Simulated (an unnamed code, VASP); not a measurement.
Te2Mo in VASP and in the unnamed code

The input INCAR:

```
PREC     = Accurate       # precision mode
ENCUT    = 520            # plane-wave cutoff, eV
EDIFF    = 1E-7           # SCF threshold, eV
ISMEAR   = 0              # smearing method
SIGMA    = 0.02           # smearing width, eV
LREAL    = F              # projectors in reciprocal space
LASPH    = T              # aspherical terms in the spheres
NELM     = 100            # most SCF steps
ALGO     = Normal         # electronic algorithm
ISIF     = 2              # what is computed and relaxed
LWAVE    = F              # write WAVECAR
LCHARG   = F              # write CHGCAR
GGA      = PS             # functional
IBRION   = 2              # ionic algorithm
NSW      = 60             # ionic steps
EDIFFG   = -0.008         # ionic threshold
```

KPOINTS

```
Automatic mesh
0
Gamma
  12 12 2
```

POSCAR

```
Te2Mo
1.0
    3.4910750445      0.0000000000      0.0000000000
   -1.7455375222      3.0233596750      0.0000000000
    0.0000000000      0.0000000000     17.0006311357
Te Mo
2 1
Direct
    0.3333333333      0.6666666667      0.8955385598
    0.3333333333      0.6666666667      0.1044614402
    0.0000000000      0.0000000000      0.0000000000
```

Input for the unnamed code:

```yaml
crystal:
  lattice:
    - [3.4910750445, 0.0, 0.0]
    - [-1.7455375222, 3.023359675, 0.0]
    - [0.0, 0.0, 17.0006311357]
  atoms:
    - { symbol: Te, position: [0.3333333333, 0.6666666667, 0.8955385598] }
    - { symbol: Te, position: [0.3333333333, 0.6666666667, 0.1044614402] }
    - { symbol: Mo, position: [0.0, 0.0, 0.0] }
basis:
  ecutwfc: 420
kpoints:
  mp_grid: { grid: [12, 12, 2] }
hamiltonian:
  xc: pbesol
scf:
  occupations: { method: gaussian, width: 0.02 }
output:
  forces: true
  stress: true
  eigenvalues: true
relax:
  adjacent_minimum: "off"
  f_tol: 0.008
  max_steps: 40
```

Change from the starting cell: strain along c alone, the other axes held, atoms relaxed: -3.0 %.

Alike in both runs: task relaxation of the atoms; functional PBEsol; k mesh 12 × 12 × 2; occupations gaussian, width 0.02 eV; no spin polarisation.

```csv
,VASP,unnamed code
version,VASP 6.6.1,unnamed code
potentials or method,"VASP PAW PBE potentials, release 64 (Te, Mo_sv)","scalar-relativistic, plane waves, PAW"
plane-wave cutoff (eV),520,420
valence electrons in the cell,26,46
```

```tsv
	VASP	unnamed code	unnamed code less VASP
gap on the k mesh at the Fermi level, each at its own relaxed structure (eV)	1.20	1.20	-0.002
```

VASP's potentials were made for PBE, not for PBEsol. VASP's potentials hold 26 valence electrons a cell and the unnamed code's 46, so a difference there can come from the potentials and not from the codes. The unnamed code's warnings: stress scf threshold loose.

Spin-orbit coupling is off throughout.

Cost of the runs:

- unnamed code: 32 s of wall time on 1 thread of an Intel Xeon Platinum 8559C (Emerald Rapids), started by `dft run input.yaml --threads 1 --pin off --max-ram 2560MiB --backend cpu --events-out ev --progress --plain --runs-dir out`.

Each run was timed once on a shared host, so it is rough. The unnamed code's time covers its whole relaxation, of 5 steps. The unnamed code was a development build. These times show the scale of the cost.
